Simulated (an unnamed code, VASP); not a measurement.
**One calculation of HfO2, two programs**

Contents of INCAR:

```
SYSTEM = HfO2
PREC = Accurate
ENCUT = 520
EDIFF = 1E-7
ISMEAR = 0
SIGMA = 0.01
LREAL = .False.
LASPH = .True.
NELM = 100
ALGO = Normal
ISIF = 2
LWAVE = .False.
LCHARG = .False.
LDIPOL = .True.
IDIPOL = 3
DIPOL = 0.5 0.5 0.303
GGA = PE
NBANDS = 18
```

KPOINTS

```
regular mesh
0
Gamma
  12 12 1
  0 0 0
```

POSCAR

```
HfO2
1.0
    3.0960367947      0.0000000000      0.0000000000
   -1.5480183974      2.6812465153      0.0000000000
    0.0000000000      0.0000000000     29.6840926408
Hf O
1 2
Direct
    0.3333333333      0.6666666667      0.3031926934
    0.6666666667      0.3333333333      0.3420346111
    0.6666666667      0.3333333333      0.2643507758
```

Input for the unnamed code:

```yaml
crystal:
  lattice:
    - [3.0960367947, 0.0, 0.0]
    - [-1.5480183974, 2.6812465153, 0.0]
    - [0.0, 0.0, 29.6840926408]
  atoms:
    - { symbol: Hf, position: [0.3333333333, 0.6666666667, 0.3031926934] }
    - { symbol: O, position: [0.6666666667, 0.3333333333, 0.3420346111] }
    - { symbol: O, position: [0.6666666667, 0.3333333333, 0.2643507758] }
  periodic: [true, true, false]
kpoints:
  mp_grid: { grid: [12, 12, 1] }
  band_path:
    path:
      - [0.0, 0.0, 0.0]
      - [0.5, 0.0, 0.0]
      - [0.3333333333, 0.3333333333, 0.0]
      - [0.15625, 0.15625, 0.0]
      - [0.255208, 0.255208, 0.0]
      - [0.2333333333, 0.2333333333, 0.0]
    npoints: 1
hamiltonian:
  xc: pbe
scf:
  occupations: { method: fixed }
  n_extra_bands: 4
output:
  forces: true
  stress: true
  eigenvalues: true
```

Alike in both runs: task single point; functional PBE; k mesh 12 × 12 × 1; no spin polarisation.

|  | VASP | unnamed code |
| --- | --- | --- |
| version | VASP 6.6.1 | unnamed code |
| potentials or method | VASP PAW PBE potentials, release 64 (Hf_pv, O) | plane waves, PAW |
| plane-wave cutoff (eV) | 520 | 420 |
| occupations | gaussian, width 0.01 eV | fixed |
| valence electrons in the cell | 22 | 38 |

VASP gave:

```
gap on the k mesh at the Fermi level (eV) : 2.02
rms of the force components (eV/Å)        : 0.135
```

Problem. Estimate the unnamed code's values.

Solution. gap on the k mesh at the Fermi level (eV): 2.06; rms of the force components (eV/Å): 0.206.

Atom by atom the forces differ by 0.071 eV/Å (rms over components). VASP's potentials hold 22 valence electrons a cell and the unnamed code's 38, so a difference there can come from the potentials and not from the codes.

Neither program's run includes spin-orbit coupling.

Run times:

- unnamed code: 8.2 s of wall time on 2 threads of an Arm Neoverse V1, started by `dft run input.yaml --threads 2 --pin off --max-ram 2764MiB --backend cpu --events-out ev --progress --plain --runs-dir out`.

Each run was timed once on a host shared with other jobs, which can slow it. A time includes anything else that the run computed. The unnamed code was a development build.
